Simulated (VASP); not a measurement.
# Zn (Im-3m) in VASP: notebook

The runs below take Zn through single point, with r2SCAN.

Everything below comes from runs of VASP 6.6.1. Logs are shortened: lines on timing, memory, paths and dates and some standing lists are left out, and cuts for length are marked.

## (1) The cell of the first run

The structure is cubic, space group Im-3m (No. 229). Conventional cell: a = 3.069 Å, b = 3.069 Å, c = 3.069 Å, α = 90.00°, β = 90.00°, γ = 90.00°. Zn (site symmetry m-3m) has 14 Zn at 2.66 to 3.07 Å within 3.5 Å.

This isn't the form of Zn at room conditions, which is hcp.

## (2) Single point, r2SCAN (14.46 Å³/atom)

Input file POSCAR:

```
Zn
1.0
   -1.5346452376      1.5346452376      1.5346452376
    1.5346452376     -1.5346452376      1.5346452376
    1.5346452376      1.5346452376     -1.5346452376
Zn
1
Direct
    0.0000000000      0.0000000000      0.0000000000
```

Input file INCAR.step1:

```
SYSTEM = Zn
PREC     = Accurate       ! precision mode
ENCUT    = 550            ! plane-wave cutoff, eV
ISMEAR   = 0              ! smearing method
SIGMA    = 0.05           ! smearing width, eV
LREAL    = .False.        ! projectors in reciprocal space
LASPH    = .True.         ! aspherical terms in the spheres
NELM     = 120            ! most SCF steps
NBANDS   = 12             ! bands
GGA      = PE             ! functional
ALGO     = Normal         ! electronic algorithm
EDIFF    = 1E-5           ! SCF threshold, eV
LWAVE    = .True.         ! write WAVECAR
LCHARG   = .False.        ! write CHGCAR
GGA_COMPAT= .False.
```

Input file INCAR.step2:

```
SYSTEM = Zn
PREC     = Accurate       ! precision mode
ENCUT    = 550            ! plane-wave cutoff, eV
EDIFF    = 1E-6           ! SCF threshold, eV
ISMEAR   = 0              ! smearing method
SIGMA    = 0.05           ! smearing width, eV
LREAL    = .False.        ! projectors in reciprocal space
LASPH    = .True.         ! aspherical terms in the spheres
NELM     = 120            ! most SCF steps
ALGO     = Normal         ! electronic algorithm
ISIF     = 2              ! what is computed and relaxed
LWAVE    = .False.        ! write WAVECAR
LCHARG   = .False.        ! write CHGCAR
METAGGA  = R2SCAN         ! meta-GGA
LMIXTAU  = .True.       
NBANDS   = 12             ! bands
ISTART   = 1            
GGA_COMPAT= .False.
```

Input file KPOINTS:

```
Automatic mesh
0
Gamma
  18 18 18
  0 0 0
```

Potentials or basis: VASP PAW PBE potentials, release 64 (Zn).

Started as:

```bash
$ cat potpaw_PBE.64/Zn/POTCAR > POTCAR
$ cp INCAR.step1 INCAR
$ mpirun -np 1 vasp_std > vasp.out
$ cp INCAR.step2 INCAR
$ mpirun -np 1 vasp_std > vasp.out
```

OUTCAR:

```text
SYSTEM = Zn
   PREC = Accurate
   ENCUT = 550
   EDIFF = 1E-6
   ISMEAR = 0
   LREAL = .False.
   LASPH = .True.
   NELM = 120
   ISIF = 2
   METAGGA = R2SCAN
   ISTART = 1

 ion  position               nearest neighbor table
   1  0.000  0.000  0.000-

  LATTYP: Found a body centered cubic cell.
 ALAT       =     3.0692904752

  Lattice vectors:

 A1 = (  -1.5346452376,   1.5346452376,   1.5346452376)
 A2 = (   1.5346452376,  -1.5346452376,   1.5346452376)
 A3 = (   1.5346452376,   1.5346452376,  -1.5346452376)

Analysis of symmetry for initial positions (statically):
=====================================================================
 Subroutine PRICEL returns:
 Original cell was already a primitive cell.

 Routine SETGRP: Setting up the symmetry group for a
 body centered cubic supercell.

 Subroutine GETGRP returns: Found 48 space group operations
 (whereof 48 operations were pure point group operations)
 out of a pool of 48 trial point group operations.

The static configuration has the point symmetry O_h .

Analysis of symmetry for dynamics (positions and initial velocities):
=====================================================================
 Subroutine PRICEL returns:
 Original cell was already a primitive cell.

 Routine SETGRP: Setting up the symmetry group for a
 body centered cubic supercell.

 Subroutine GETGRP returns: Found 48 space group operations
 (whereof 48 operations were pure point group operations)
 out of a pool of 48 trial point group operations.

The dynamic configuration has the point symmetry O_h .

 Subroutine INISYM returns: Found 48 space group operations
 (whereof 48 operations are pure point group operations),
 and found     1 'primitive' translations

----------------------------------------------------------------------------------------

                                     Primitive cell

  volume of cell :      14.4572

  direct lattice vectors                    reciprocal lattice vectors
    -1.534645238  1.534645238  1.534645238     0.000000000  0.325808198  0.325808198
     1.534645238 -1.534645238  1.534645238     0.325808198  0.000000000  0.325808198
     1.534645238  1.534645238 -1.534645238     0.325808198  0.325808198  0.000000000

  length of vectors
     2.658083523  2.658083523  2.658083523     0.460762373  0.460762373  0.460762373

  position of ions in fractional coordinates (direct lattice)
     0.000000000  0.000000000  0.000000000

  ion indices of the primitive-cell ions
   primitive index   ion index
                 1           1

----------------------------------------------------------------------------------------

 KPOINTS: Automatic mesh

Automatic generation of k-mesh.
 Grid dimensions read from file:
 generate k-points for:   18   18   18

 Generating k-lattice:

  Cartesian coordinates                     Fractional coordinates (reciprocal lattice)
     0.000000000  0.018100455  0.018100455     0.055555556  0.000000000  0.000000000
     0.018100455  0.000000000  0.018100455     0.000000000  0.055555556  0.000000000
     0.018100455  0.018100455  0.000000000     0.000000000  0.000000000  0.055555556

  Length of vectors
     0.025597910  0.025597910  0.025597910

  Shift w.r.t. Gamma in fractional coordinates (k-lattice)
     0.000000000  0.000000000  0.000000000

 Subroutine IBZKPT returns following result:
 ===========================================

 Found    195 irreducible k-points:

 Following reciprocal coordinates:
            Coordinates               Weight
  0.000000  0.000000  0.000000      1.000000
  0.055556  0.000000  0.000000     12.000000
  0.111111  0.000000  0.000000     12.000000
  0.166667  0.000000  0.000000     12.000000
  0.222222  0.000000  0.000000     12.000000
  0.277778  0.000000  0.000000     12.000000
[... 16 lines left out ...]
  0.333333  0.111111  0.000000     48.000000
  0.388889  0.111111  0.000000     48.000000
 [... further k-points ...]
   k-points           NKPTS =    195   k-points in BZ     NKDIM =    195   number of bands    NBANDS=     12
   number of dos      NEDOS =    301   number of ions     NIONS =      1
   total plane-waves  NPLWV =   8000
   dimension x,y,z NGX =    20 NGY =   20 NGZ =   20
   dimension x,y,z NGXF=    40 NGYF=   40 NGZF=   40
   ions per type =               1
   NGX,Y,Z   is equivalent  to a cutoff of  12.51, 12.51, 12.51 a.u.
   NGXF,Y,Z  is equivalent  to a cutoff of  25.02, 25.02, 25.02 a.u.
 SYSTEM =  Zn
   PREC   = accura    normal or accurate (medium, high low for compatibility)
   ISTART =      1    job   : 0-new  1-cont  2-samecut
   ICHARG =      0    charge: 1-file 2-atom 10-const
   ISPIN  =      1    spin polarized calculation?
   LNONCOLLINEAR =      F non collinear calculations
   LSORBIT =      F    spin-orbit coupling
   LASPH  =      T    aspherical Exc in radial PAW
   ENCUT  =  550.0 eV  40.42 Ry    6.36 a.u.   5.08  5.08  5.08*2*pi/ulx,y,z
   NELM   =    120;   NELMIN=  2; NELMDL=  0     # of ELM steps
   EDIFF  = 0.1E-05   stopping-criterion for ELM
   LREAL  =      F    real-space projection
   EDIFFG = 0.1E-04   stopping-criterion for IOM
   NSW    =      0    number of steps for IOM
   IBRION =     -1    ionic relax: 0-MD 1-quasi-New 2-CG
   NFREE  =      0    steps in history (QN), initial steepest desc. (CG)
   ISIF   =      2    stress and relaxation
   ISYM   =      2    0-nonsym 1-usesym 2-fastsym
   POTIM  = 0.5000    time-step for ionic-motion
   TEBEG  =    0.0;   TEEND  =   0.0 temperature during run
   PSTRESS=    0.0 pullay stress
   NELECT =      12.0000    total number of electrons
   NUPDOWN=      -1.0000    fix difference up-down
   EMIN   =  10.00;   EMAX   =-10.00  energy-range for DOS
   EFERMI =   0.00;   METHOD = LEGACY
   ISMEAR =     0;   SIGMA  =   0.05  broadening in eV -4-tet -1-fermi 0-gaus
   EFERMI_NEDOS =   21; number of points for ismear=-14 and -15
   IALGO  =     38    algorithm
   IMIX   =      4    mixing-type and parameters
     AMIX     =   0.40;   BMIX     =  1.00
     AMIX_MAG =   1.60;   BMIX_MAG =  1.00
  volume/ion in A,a.u.               =      14.46        97.56
  Fermi-wavevector in a.u.,A,eV,Ry     =   1.538535  2.907409 32.206195  2.367089
  Thomas-Fermi vector in A             =   2.644889
   LORBIT       =      0    0 simple, 1 ext, 2 COOP (PROOUT), +10 PAW based schemes
   METAGGA = R2SCAN    functional components
   LHFCALC =     F    Hartree Fock is set to
   AEXX    =    0.0000 exact exchange contribution
   IVDW    =     0    specifies the selected vdW correction
   LEPSILON=     F    determine dielectric tensor
   LRPA    =     F    only Hartree local field effects (RPA)
 non-spin polarized calculation
 Gauss-broadening in eV      SIGMA  =   0.05
  energy-cutoff  :      550.00
  volume of cell :       14.46
 maximum number of plane-waves:       436
   NGX = 11   NGY = 11   NGZ = 11

 number of electron      11.9999995 magnetization

 Free energy of the ion-electron system (eV)
  ---------------------------------------------------
  ext. energy  EPLUGINS =         0.00000000
  ---------------------------------------------------
  free energy    TOTEN  =        -8.79730302 eV

  energy without entropy =       -8.79665725  energy(sigma->0) =       -8.79698013

 E-fermi :   3.5490     XC(G=0): -12.9896

 val. band max:        3.5452989638   @ k =  -0.4444   0.5000   0.1111
 cond. band min:       3.5545640381   @ k =   0.3333   0.2778   0.0556
 fundamental gap:      0.0092650742
 Fermi energy:         3.5490099124

 k-point     1 :       0.0000    0.0000    0.0000
  band No.  band energies     occupation
      1      -7.9406      2.00000
      2      -4.8181      2.00000
      3      -4.8181      2.00000
      4      -4.8181      2.00000
      5      -4.2562      2.00000
      6      -4.2562      2.00000
      7      24.7699      0.00000
      8      24.7699      0.00000
      9      24.7699      0.00000
     10      25.7565      0.00000
     11      25.7565      0.00000
     12      25.7565      0.00000

 k-point     2 :       0.0556    0.0000    0.0000
  band No.  band energies     occupation
      1      -7.8335      2.00000
      2      -4.8289      2.00000
      3      -4.8161      2.00000
      4      -4.7921      2.00000
      5      -4.2664      2.00000
      6      -4.2555      2.00000
      7      22.8552      0.00000
      8      23.7975      0.00000
      9      24.1299      0.00000
     10      24.9078      0.00000
     11      24.9739      0.00000
     12      25.6052      0.00000

 k-point     3 :       0.1111    0.0000    0.0000
  band No.  band energies     occupation
      1      -7.5165      2.00000
      2      -4.8599      2.00000
      3      -4.8096      2.00000
      4      -4.7163      2.00000
      5      -4.2920      2.00000
      6      -4.2534      2.00000
      7      19.7370      0.00000
      8      22.2418      0.00000
      9      22.7635      0.00000
     10      23.7181      0.00000
     11      24.3017      0.00000
     12      25.8851      0.00000
[... 286 lines left out ...]
 k-point    23 :       0.3333    0.1111    0.0000
  band No.  band energies     occupation
      1      -5.4602      2.00000
      2      -5.1038      2.00000
      3      -4.3540      2.00000
      4      -4.2950      2.00000
      5      -4.1073      2.00000
      6      -1.6991      2.00000
      7       6.2459      0.00000
      8      13.4529      0.00000
      9      16.7745      0.00000
     10      21.9766      0.00000
     11      25.2504      0.00000
     12      28.8265      0.00000

 k-point    24 :       0.3889    0.1111    0.0000
  band No.  band energies     occupation
      1      -5.4836      2.00000
      2      -5.1321      2.00000
      3      -4.3171      2.00000
      4      -4.2823      2.00000
      5      -4.0233      2.00000
      6      -0.2276      2.00000
      7       4.1216      0.00000
      8      13.1070      0.00000
      9      16.4269      0.00000
     10      21.7492      0.00000
     11      25.0817      0.00000
     12      30.1679      0.00000

 [... further k-points ...]
[... 5 lines left out ...]
  --------------------------------------------------------------------------------------
  -------------------------------------------------------------------------------------
  Total        0.0369301      0.0369301      0.0369301     -0.0000000     -0.0000000     -0.0000000
  in kB        4.0926744      4.0926744      4.0926744     -0.0000000     -0.0000000     -0.0000000
  external PRESSURE =       4.0926744 kB  Pullay stress =       0.0000000 kB

 VOLUME and BASIS-vectors are now :
 -----------------------------------------------------------------------------
  energy-cutoff  :      550.00
  volume of cell :       14.46
      direct lattice vectors                 reciprocal lattice vectors
    -1.534645238  1.534645238  1.534645238     0.000000000  0.325808198  0.325808198
     1.534645238 -1.534645238  1.534645238     0.325808198  0.000000000  0.325808198
     1.534645238  1.534645238 -1.534645238     0.325808198  0.325808198  0.000000000

 POSITION                                       TOTAL-FORCE (eV/Angst)
 -----------------------------------------------------------------------------------
      0.00000      0.00000      0.00000         0.000000      0.000000     -0.000000
 -----------------------------------------------------------------------------------
    total drift:                                0.000000     -0.000000      0.000000

  FREE ENERGIE OF THE ION-ELECTRON SYSTEM (eV)
  ---------------------------------------------------
  free  energy   TOTEN  =        -8.7973030227 eV

  energy  without entropy=       -8.7966572473  energy(sigma->0) =       -8.79698013
```

Run time: 82 s. Hardware: 1 thread of AMD EPYC 7R43 (Zen 3), shared host; peak memory 0.12 GiB.

What came out:

```yaml
Free_energy: -8.7973 eV
Pressure: 0.4 GPa
Band_gap_on_the_k_mesh: zero (bands 6 and 7 overlap by 5.40 eV)
```

Caveat: the PAW data sets were made with another functional, which shifts forces and pressure a little.

## (3) Single point, r2SCAN (14.78 Å³/atom)

This run uses another cell than the first one, of 14.78 Å³/atom.

Input file POSCAR:

```
Zn
1.0
   -1.5460054909      1.5460054909      1.5460054909
    1.5460054909     -1.5460054909      1.5460054909
    1.5460054909      1.5460054909     -1.5460054909
Zn
1
Direct
    0.0000000000      0.0000000000      0.0000000000
```

Input file INCAR.step1:

```
ALGO = Normal
EDIFF = 1E-5
ENCUT = 550
GGA = PE
GGA_COMPAT = F
ISMEAR = 0
LASPH = T
LCHARG = F
LREAL = F
LWAVE = T
NBANDS = 12
NELM = 120
PREC = Accurate
SIGMA = 0.05
```

Input file INCAR.step2:

```
ALGO = Normal
EDIFF = 1E-6
ENCUT = 550
GGA_COMPAT = F
ISIF = 2
ISMEAR = 0
ISTART = 1
LASPH = T
LCHARG = T
LELF = T
LMIXTAU = T
LREAL = F
LVHAR = T
LWAVE = F
METAGGA = R2SCAN
NBANDS = 12
NELM = 120
PREC = Accurate
SIGMA = 0.05
```

Input file KPOINTS:

```
k-points
0
Gamma
  18 18 18
```

Potentials or basis: VASP PAW PBE potentials, release 64 (Zn).

Started as:

```bash
$ cat potpaw_PBE.64/Zn/POTCAR > POTCAR
$ cp INCAR.step1 INCAR
$ mpirun -np 1 vasp_std > vasp.out
$ cp INCAR.step2 INCAR
$ mpirun -np 1 vasp_std > vasp.out
```

Wall time 83 s (1 thread of AMD EPYC 7R43 (Zen 3), shared host); peak memory 0.12 GiB.

Results (log left out):

```yaml
Free_energy: -8.7961 eV
Pressure: -1.3 GPa
Band_gap_on_the_k_mesh: zero (bands 6 and 7 overlap by 5.39 eV)
```

Levels at points of the mesh, in eV from the Fermi level:
| k point | band 3 | band 4 | band 5 | band 6 | band 7 | band 8 | band 9 | band 10 |
| --- | --- | --- | --- | --- | --- | --- | --- | --- |
| (0.00, 0.00, 0.00) | -8.28 | -8.28 | -7.74 | -7.74 | 20.84 | 20.84 | 20.84 | 22.03 |
| (0.50, 0.00, 0.00) | -7.76 | -7.70 | -7.37 | -3.11 | -0.93 | 12.32 | 13.62 | 16.09 |
| (0.50, 0.50, 0.50) | -7.45 | -7.45 | -7.45 | 4.47 | 4.47 | 4.47 | 8.66 | 8.80 |

Caveat: the PAW data sets were made with another functional, which shifts forces and pressure a little.
